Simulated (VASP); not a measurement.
# MnS (Fm-3m) in VASP: notebook

Runs on MnS. Level: r2SCAN. Tasks: single point.

All numbers are computed with VASP 6.6.1; they aren't measurements. Logs are shortened: lines on timing, memory, paths and dates and some standing lists are left out, and cuts for length are marked.

## (1) The cell of the first run

Symmetry: Fm-3m, No. 225, cubic system. Conventional cell: a = 5.220 Å, b = 5.220 Å, c = 5.220 Å, α = 90.00°, β = 90.00°, γ = 90.00°. Mn (site symmetry m-3m) has 6 S at 2.61 Å within 3.4 Å. S (site symmetry m-3m) has 6 Mn at 2.61 Å within 3.4 Å.

## (2) Single point, r2SCAN

POSCAR

```
MnS
1.0
    0.0000000000      2.6100487659      2.6100487659
    2.6100487659      0.0000000000      2.6100487659
    2.6100487659      2.6100487659      0.0000000000
Mn S
1 1
Direct
    0.0000000000      0.0000000000      0.0000000000
    0.5000000000      0.5000000000      0.5000000000
```

INCAR.step1

```
  ALGO = Normal
  EDIFF = 1E-4
  ENCUT = 520
  GGA = PE
  ISMEAR = 0
  LASPH = True
  LCHARG = False
  LREAL = False
  LWAVE = True
  NBANDS = 16
  NELM = 60
  PREC = Accurate
  SIGMA = 0.05
```

INCAR.step2

```
  ALGO = Normal
  EDIFF = 1E-6
  ENCUT = 520
  ISIF = 2
  ISMEAR = 0
  ISTART = 1
  LASPH = True
  LCHARG = False
  LMIXTAU = True
  LREAL = False
  LWAVE = False
  METAGGA = R2SCAN
  NBANDS = 16
  NELM = 60
  PREC = Accurate
  SIGMA = 0.05
```

KPOINTS

```
k-points
0
Gamma
  12 12 12
```

Potentials or basis: VASP PAW PBE potentials, release 64 (Mn_pv, S).

Started as:

```bash
$ cat potpaw_PBE.64/Mn_pv/POTCAR potpaw_PBE.64/S/POTCAR > POTCAR
$ cp INCAR.step1 INCAR
$ mpirun -np 1 vasp_std > vasp.out
$ cp INCAR.step2 INCAR
$ mpirun -np 1 vasp_std > vasp.out
```

OUTCAR:

```text
EDIFF = 1E-6
   ENCUT = 520
   ISIF = 2
   ISMEAR = 0
   ISTART = 1
   LASPH = True
   LREAL = False
   METAGGA = R2SCAN
   NELM = 60
   PREC = Accurate

 ion  position               nearest neighbor table
   1  0.000  0.000  0.000-   2 2.61   2 2.61   2 2.61   2 2.61   2 2.61   2 2.61
   2  0.500  0.500  0.500-   1 2.61   1 2.61   1 2.61   1 2.61   1 2.61   1 2.61

  LATTYP: Found a face centered cubic cell.
 ALAT       =     5.2200975318

  Lattice vectors:

 A1 = (   0.0000000000,   2.6100487659,   2.6100487659)
 A2 = (   2.6100487659,   0.0000000000,   2.6100487659)
 A3 = (   2.6100487659,   2.6100487659,   0.0000000000)

Analysis of symmetry for initial positions (statically):
=====================================================================
 Subroutine PRICEL returns:
 Original cell was already a primitive cell.

 Routine SETGRP: Setting up the symmetry group for a
 face centered cubic supercell.

 Subroutine GETGRP returns: Found 48 space group operations
 (whereof 48 operations were pure point group operations)
 out of a pool of 48 trial point group operations.

The static configuration has the point symmetry O_h .

Analysis of symmetry for dynamics (positions and initial velocities):
=====================================================================
 Subroutine PRICEL returns:
 Original cell was already a primitive cell.

 Routine SETGRP: Setting up the symmetry group for a
 face centered cubic supercell.

 Subroutine GETGRP returns: Found 48 space group operations
 (whereof 48 operations were pure point group operations)
 out of a pool of 48 trial point group operations.

The dynamic configuration has the point symmetry O_h .

 Subroutine INISYM returns: Found 48 space group operations
 (whereof 48 operations are pure point group operations),
 and found     1 'primitive' translations

----------------------------------------------------------------------------------------

                                     Primitive cell

  volume of cell :      35.5612

  direct lattice vectors                    reciprocal lattice vectors
     0.000000000  2.610048766  2.610048766    -0.191567302  0.191567302  0.191567302
     2.610048766  0.000000000  2.610048766     0.191567302 -0.191567302  0.191567302
     2.610048766  2.610048766  0.000000000     0.191567302  0.191567302 -0.191567302

  length of vectors
     3.691166363  3.691166363  3.691166363     0.331804300  0.331804300  0.331804300

  position of ions in fractional coordinates (direct lattice)
     0.000000000  0.000000000  0.000000000
     0.500000000  0.500000000  0.500000000

  ion indices of the primitive-cell ions
   primitive index   ion index
                 1           1
                 2           2

----------------------------------------------------------------------------------------

 KPOINTS: k-points

Automatic generation of k-mesh.
 Grid dimensions read from file:
 generate k-points for:   12   12   12

 Generating k-lattice:

  Cartesian coordinates                     Fractional coordinates (reciprocal lattice)
    -0.015963942  0.015963942  0.015963942     0.083333333  0.000000000  0.000000000
     0.015963942 -0.015963942  0.015963942     0.000000000  0.083333333  0.000000000
     0.015963942  0.015963942 -0.015963942     0.000000000  0.000000000  0.083333333

  Length of vectors
     0.027650358  0.027650358  0.027650358

  Shift w.r.t. Gamma in fractional coordinates (k-lattice)
     0.000000000  0.000000000  0.000000000

 Subroutine IBZKPT returns following result:
 ===========================================

 Found     72 irreducible k-points:

 Following reciprocal coordinates:
            Coordinates               Weight
  0.000000  0.000000  0.000000      1.000000
  0.083333  0.000000  0.000000      8.000000
  0.166667  0.000000  0.000000      8.000000
  0.250000  0.000000  0.000000      8.000000
  0.333333  0.000000  0.000000      8.000000
  0.416667  0.000000  0.000000      8.000000
[... 16 lines left out ...]
  0.500000  0.166667  0.000000     24.000000
 -0.416667  0.166667  0.000000     24.000000
 [... further k-points ...]
   k-points           NKPTS =     72   k-points in BZ     NKDIM =     72   number of bands    NBANDS=     16
   number of dos      NEDOS =    301   number of ions     NIONS =      2
   total plane-waves  NPLWV =  21952
   dimension x,y,z NGX =    28 NGY =   28 NGZ =   28
   dimension x,y,z NGXF=    56 NGYF=   56 NGZF=   56
   ions per type =               1   1
   NGX,Y,Z   is equivalent  to a cutoff of  12.61, 12.61, 12.61 a.u.
   NGXF,Y,Z  is equivalent  to a cutoff of  25.22, 25.22, 25.22 a.u.
 SYSTEM =  unknown system
   PREC   = accura    normal or accurate (medium, high low for compatibility)
   ISTART =      1    job   : 0-new  1-cont  2-samecut
   ICHARG =      0    charge: 1-file 2-atom 10-const
   ISPIN  =      1    spin polarized calculation?
   LNONCOLLINEAR =      F non collinear calculations
[... 27 lines left out ...]
  Thomas-Fermi vector in A             =   2.457655
   LORBIT       =      0    0 simple, 1 ext, 2 COOP (PROOUT), +10 PAW based schemes
   METAGGA = R2SCAN    functional components
   LHFCALC =     F    Hartree Fock is set to
   AEXX    =    0.0000 exact exchange contribution
   IVDW    =     0    specifies the selected vdW correction
   LEPSILON=     F    determine dielectric tensor
   LRPA    =     F    only Hartree local field effects (RPA)
 non-spin polarized calculation
 Gauss-broadening in eV      SIGMA  =   0.05
  energy-cutoff  :      520.00
  volume of cell :       35.56
 maximum number of plane-waves:       982
   NGX = 13   NGY = 13   NGZ = 13

 number of electron      18.9999982 magnetization

 Free energy of the ion-electron system (eV)
  ---------------------------------------------------
  ext. energy  EPLUGINS =         0.00000000
  ---------------------------------------------------
  free energy    TOTEN  =       -21.33701969 eV

  energy without entropy =      -21.31669737  energy(sigma->0) =      -21.32685853

 E-fermi :   5.7293     XC(G=0): -11.2522

 val. band max:        5.7284467699   @ k =  -0.4167   0.4167   0.1667
 cond. band min:       5.7313094196   @ k =  -0.4167   0.3333   0.0833
 fundamental gap:      0.0028626497
 Fermi energy:         5.7292782502

 k-point     1 :       0.0000    0.0000    0.0000
  band No.  band energies     occupation
      1     -43.5352      2.00000
      2     -43.5351      2.00000
      3     -43.5345      2.00000
      4      -8.9517      2.00000
      5       4.1471      2.00000
      6       4.1471      2.00000
[... 8 lines left out ...]
     15      15.7700      0.00000
     16      15.7700      0.00000

 k-point     2 :       0.0833    0.0000    0.0000
  band No.  band energies     occupation
      1     -43.5357      2.00000
      2     -43.5352      2.00000
      3     -43.5346      2.00000
      4      -8.8847      2.00000
      5       3.5499      2.00000
      6       3.8550      2.00000
[... 8 lines left out ...]
     15      15.7546      0.00000
     16      15.7547      0.00000

 k-point     3 :       0.1667    0.0000    0.0000
  band No.  band energies     occupation
      1     -43.5373      2.00000
      2     -43.5355      2.00000
      3     -43.5350      2.00000
      4      -8.6931      2.00000
      5       2.4668      2.00000
      6       3.3592      2.00000
[... 8 lines left out ...]
     15      15.4152      0.00000
     16      15.4153      0.00000

 k-point     4 :       0.2500    0.0000    0.0000
  band No.  band energies     occupation
      1     -43.5396      2.00000
      2     -43.5358      2.00000
      3     -43.5353      2.00000
      4      -8.4064      2.00000
      5       1.3342      2.00000
      6       2.9058      2.00000
[... 8 lines left out ...]
     15      14.5138      0.00000
     16      14.5139      0.00000
[... 324 lines left out ...]
 k-point    22 :       0.4167    0.1667    0.0000
  band No.  band energies     occupation
      1     -43.5421      2.00000
      2     -43.5370      2.00000
      3     -43.5369      2.00000
      4      -7.8691      2.00000
      5       0.2599      2.00000
      6       2.1239      2.00000
[... 8 lines left out ...]
     15      14.6231      0.00000
     16      14.7127      0.00000

 k-point    23 :       0.5000    0.1667    0.0000
  band No.  band energies     occupation
      1     -43.5432      2.00000
      2     -43.5373      2.00000
      3     -43.5370      2.00000
      4      -7.6762      2.00000
      5      -0.1522      2.00000
      6       1.9023      2.00000
[... 8 lines left out ...]
     15      14.0165      0.00000
     16      15.3790      0.00000

 k-point    24 :      -0.4167    0.1667    0.0000
  band No.  band energies     occupation
      1     -43.5433      2.00000
      2     -43.5375      2.00000
      3     -43.5368      2.00000
      4      -7.6435      2.00000
      5      -0.2216      2.00000
      6       1.8477      2.00000
[... 8 lines left out ...]
     15      13.5778      0.00000
     16      15.5214      0.00000

 [... further k-points ...]

------------------------ aborting loop because EDIFF is reached ----------------------------------------

  FORCE on cell =-STRESS in cart. coord.  units (eV):
  Direction    XX          YY          ZZ          XY          YZ          ZX
  --------------------------------------------------------------------------------------
  -------------------------------------------------------------------------------------
  Total       -4.8283586     -4.8283586     -4.8283586      0.0000000      0.0000000     -0.0000000
  in kB     -217.5375519   -217.5375519   -217.5375519      0.0000000      0.0000000     -0.0000000
  external PRESSURE =    -217.5375519 kB  Pullay stress =       0.0000000 kB

 VOLUME and BASIS-vectors are now :
 -----------------------------------------------------------------------------
  energy-cutoff  :      520.00
  volume of cell :       35.56
      direct lattice vectors                 reciprocal lattice vectors
     0.000000000  2.610048766  2.610048766    -0.191567302  0.191567302  0.191567302
     2.610048766  0.000000000  2.610048766     0.191567302 -0.191567302  0.191567302
     2.610048766  2.610048766  0.000000000     0.191567302  0.191567302 -0.191567302

 POSITION                                       TOTAL-FORCE (eV/Angst)
 -----------------------------------------------------------------------------------
      0.00000      0.00000      0.00000        -0.000000     -0.000000      0.000000
      2.61005      2.61005      2.61005         0.000000      0.000000     -0.000000
 -----------------------------------------------------------------------------------
    total drift:                               -0.000000      0.000000      0.000000

  FREE ENERGIE OF THE ION-ELECTRON SYSTEM (eV)
  ---------------------------------------------------
  free  energy   TOTEN  =       -21.3370196855 eV

  energy  without entropy=      -21.3166973737  energy(sigma->0) =      -21.32685853
```

Run time: 85 s. Hardware: 1 thread of AMD EPYC 9R45 (Zen 5), shared host; peak memory 0.16 GiB.

What came out:

```yaml
Free_energy: -21.3370 eV
Pressure: -21.8 GPa
```

Levels at points of the mesh, in eV from the Fermi level:
```csv
k point,band 6,band 7,band 8,band 9,band 10,band 11,band 12,band 13,band 14,band 15
"(0.00, 0.00, 0.00)",-1.58,-1.58,-0.88,-0.88,-0.88,-0.11,-0.11,3.38,10.04,10.04
"(0.50, 0.00, 0.00)",-3.46,-3.46,-0.16,-0.16,0.06,2.68,2.68,4.21,6.88,6.88
"(0.50, 0.50, 0.00)",-3.08,-3.08,-1.59,-0.04,-0.04,0.25,1.08,2.64,7.13,11.70
```

Caveat: the PAW data sets were made with another functional, which shifts forces and pressure a little; the run has no spin polarisation; semilocal functionals often make such compounds metallic where correlation or magnetic order opens a gap, which also shifts bond lengths.

## (3) Single point, r2SCAN, collinear spin, ferromagnetic start

This run uses another cell than the first one, of 16.44 Å³/atom, 0.924 times its volume.

POSCAR

```
MnS
1.0
    0.0000000000      2.5425827984      2.5425827984
    2.5425827984      0.0000000000      2.5425827984
    2.5425827984      2.5425827984      0.0000000000
Mn S
1 1
Direct
    0.0000000000      0.0000000000      0.0000000000
    0.5000000000      0.5000000000      0.5000000000
```

INCAR.step1

```
ALGO     = Normal         # electronic algorithm
EDIFF    = 1E-4           # SCF threshold, eV
ENCUT    = 520            # plane-wave cutoff, eV
GGA      = PE             # functional
ISMEAR   = 0              # smearing method
ISPIN    = 2              # spin polarisation
LASPH    = T              # aspherical terms in the spheres
LCHARG   = F              # write CHGCAR
LMAXMIX  = 4              # l up to which the mixer works
LREAL    = F              # projectors in reciprocal space
LWAVE    = T              # write WAVECAR
MAGMOM   = 5 0            # initial moments
NBANDS   = 20             # bands
NELM     = 150            # most SCF steps
PREC     = Accurate       # precision mode
SIGMA    = 0.05           # smearing width, eV
```

INCAR.step2

```
ALGO     = Normal         # electronic algorithm
EDIFF    = 1E-6           # SCF threshold, eV
ENCUT    = 520            # plane-wave cutoff, eV
ISIF     = 2              # what is computed and relaxed
ISMEAR   = 0              # smearing method
ISPIN    = 2              # spin polarisation
ISTART   = 1            
LASPH    = T              # aspherical terms in the spheres
LCHARG   = T              # write CHGCAR
LELF     = T              # ELF
LMAXMIX  = 4              # l up to which the mixer works
LMIXTAU  = T            
LORBIT   = 11             # projections on sites
LREAL    = F              # projectors in reciprocal space
LVHAR    = T            
LWAVE    = F              # write WAVECAR
MAGMOM   = 5 0            # initial moments
METAGGA  = R2SCAN         # meta-GGA
NBANDS   = 20             # bands
NELM     = 150            # most SCF steps
PREC     = Accurate       # precision mode
SIGMA    = 0.05           # smearing width, eV
```

KPOINTS is that of step 2.

Potentials or basis: VASP PAW PBE potentials, release 64 (Mn_pv, S).

Started as:

```bash
$ cat potpaw_PBE.64/Mn_pv/POTCAR potpaw_PBE.64/S/POTCAR > POTCAR
$ cp INCAR.step1 INCAR
$ mpirun -np 1 vasp_std > vasp.out
$ cp INCAR.step2 INCAR
$ mpirun -np 1 vasp_std > vasp.out
```

Run time: 3.1 min. Hardware: 1 thread of AMD EPYC 9R45 (Zen 5), shared host; peak memory 0.2 GiB.

It converged, with:

| Item | Value |
| --- | --- |
| Free energy | -24.8255 eV |
| Pressure | 6.3 GPa |
| Net moment | 4.88 μB per cell |
| Site moments | Mn +4.41; S +0.14 μB |
| Valence electrons inside the program's atomic spheres | Mn 11.35; S 3.81 |

Levels at points of the mesh, in eV from the Fermi level:
Spin up:
```csv
k point,band 9,band 10,band 11,band 12,band 13,band 14,band 15,band 16
"(0.00, 0.00, 0.00)",-4.11,-2.27,-2.27,-2.27,2.57,8.85,8.85,8.85
"(0.50, 0.00, 0.00)",-3.63,-3.15,0.18,0.18,3.06,5.58,5.58,9.75
"(0.50, 0.50, 0.00)",-3.84,-3.48,-3.48,-2.86,1.02,5.51,11.38,13.25
```
Spin down:
| k point | band 3 | band 4 | band 5 | band 6 | band 7 | band 8 | band 9 | band 10 | band 11 | band 12 |
| --- | --- | --- | --- | --- | --- | --- | --- | --- | --- | --- |
| (0.00, 0.00, 0.00) | -47.16 | -15.53 | -1.92 | -1.92 | -1.92 | 0.77 | 0.77 | 0.77 | 0.81 | 0.81 |
| (0.50, 0.00, 0.00) | -47.16 | -13.99 | -7.18 | -3.79 | -3.79 | 2.08 | 2.08 | 2.29 | 3.77 | 4.20 |
| (0.50, 0.50, 0.00) | -47.17 | -13.80 | -6.35 | -3.67 | -3.67 | -0.66 | 1.37 | 2.32 | 2.38 | 2.38 |

Caveat: the PAW data sets were made with another functional, which shifts forces and pressure a little; a cell with one magnetic atom can't hold antiferromagnetic order, which such compounds often take; semilocal functionals often make such compounds metallic where correlation or magnetic order opens a gap, which also shifts bond lengths. With open d or f shells a metallic result of r2SCAN can be an artefact of self-interaction; +U or a hybrid may open a gap.

## (4) Single point, r2SCAN, collinear spin, ferromagnetic start

This run uses another cell than the first one, of 17.13 Å³/atom, 0.963 times its volume.

POSCAR

```
MnS
1.0
    0.0000000000      2.5775913577      2.5775913577
    2.5775913577      0.0000000000      2.5775913577
    2.5775913577      2.5775913577      0.0000000000
Mn S
1 1
Direct
    0.0000000000      0.0000000000      0.0000000000
    0.5000000000      0.5000000000      0.5000000000
```

INCAR.step1

```
SYSTEM = MnS
ALGO = Normal
EDIFF = 1E-4
ENCUT = 520
GGA = PE
ISMEAR = 0
ISPIN = 2
LASPH = .TRUE.
LCHARG = .FALSE.
LMAXMIX = 4
LREAL = .FALSE.
LWAVE = .TRUE.
MAGMOM = 4.77 0
NBANDS = 20
NELM = 150
PREC = Accurate
SIGMA = 0.05
```

INCAR.step2

```
SYSTEM = MnS
ALGO = Normal
EDIFF = 1E-6
ENCUT = 520
ISIF = 2
ISMEAR = 0
ISPIN = 2
ISTART = 1
LASPH = .TRUE.
LCHARG = .FALSE.
LMAXMIX = 4
LMIXTAU = .TRUE.
LORBIT = 11
LREAL = .FALSE.
LWAVE = .FALSE.
MAGMOM = 4.77 0
METAGGA = R2SCAN
NBANDS = 20
NELM = 150
PREC = Accurate
SIGMA = 0.05
```

KPOINTS

```
k-points
0
G
  12 12 12
  0 0 0
```

Started as:

```bash
$ cat potpaw_PBE.64/Mn_pv/POTCAR potpaw_PBE.64/S/POTCAR > POTCAR
$ cp INCAR.step1 INCAR
$ mpirun -np 1 vasp_std > vasp.out
$ cp INCAR.step2 INCAR
$ mpirun -np 1 vasp_std > vasp.out
```

It took 3.2 min on 1 thread of AMD EPYC 9R45 (Zen 5), shared host; peak memory 0.2 GiB.

The run converged. Its results:

```
Free energy                                           : -24.8637 eV
Pressure                                              : 3.0 GPa
Net moment                                            : 4.95 μB per cell
Site moments                                          : Mn +4.47; S +0.14 μB
Valence electrons inside the program's atomic spheres : Mn 11.31; S 3.80
```

Levels at points of the mesh, in eV from the Fermi level:
Spin up:
```
           k point  band 9  band 10  band 11  band 12  band 13  band 14  band 15  band 16
(0.00, 0.00, 0.00)   -4.03    -2.14    -2.14    -2.14     2.30     8.83     8.83     8.83
(0.50, 0.00, 0.00)   -3.60    -3.14     0.09     0.09     3.10     5.62     5.62     9.28
(0.50, 0.50, 0.00)   -3.78    -3.47    -3.47    -2.91     1.00     5.53    11.06    12.87
```
Spin down:
| k point | band 3 | band 4 | band 5 | band 6 | band 7 | band 8 | band 9 | band 10 | band 11 | band 12 |
| --- | --- | --- | --- | --- | --- | --- | --- | --- | --- | --- |
| (0.00, 0.00, 0.00) | -47.06 | -15.15 | -1.79 | -1.79 | -1.79 | 0.98 | 0.98 | 0.98 | 1.00 | 1.00 |
| (0.50, 0.00, 0.00) | -47.06 | -13.72 | -6.81 | -3.53 | -3.53 | 2.19 | 2.19 | 2.38 | 3.85 | 4.15 |
| (0.50, 0.50, 0.00) | -47.07 | -13.54 | -6.02 | -3.46 | -3.46 | -0.37 | 1.52 | 2.39 | 2.48 | 2.48 |

Caveat: the PAW data sets were made with another functional, which shifts forces and pressure a little; a cell with one magnetic atom can't hold antiferromagnetic order, which such compounds often take; semilocal functionals often make such compounds metallic where correlation or magnetic order opens a gap, which also shifts bond lengths. With open d or f shells a metallic result of r2SCAN can be an artefact of self-interaction; +U or a hybrid may open a gap.

## (5) The runs side by side

| spin | cell | gap on the mesh (eV) | pressure (GPa) | moment (μB) |
| --- | --- | --- | --- | --- |
| off | a = 3.691 Å, angles 60.0°, 2 atoms | none | -21.8 | - |
| collinear, ferromagnetic start | a = 3.596 Å, angles 60.0°, 2 atoms | none | 6.3 | 4.88 |
| collinear, ferromagnetic start | a = 3.645 Å, angles 60.0°, 2 atoms | none | 3.0 | 4.95 |

Alike in all rows: task single point; level r2SCAN; potentials or basis VASP PAW PBE potentials, release 64 (Mn_pv, S); k mesh 12 × 12 × 12; cutoff (eV) 520; smearing gaussian 0.05 eV.

Caveats: the PAW data sets were made with another functional, which shifts forces and pressure a little; semilocal functionals often make such compounds metallic where correlation or magnetic order opens a gap, which also shifts bond lengths; a cell with one magnetic atom can't hold antiferromagnetic order, which such compounds often take (some runs).

Total energies depend on the potentials used, so only differences within one code and one set of settings carry meaning.
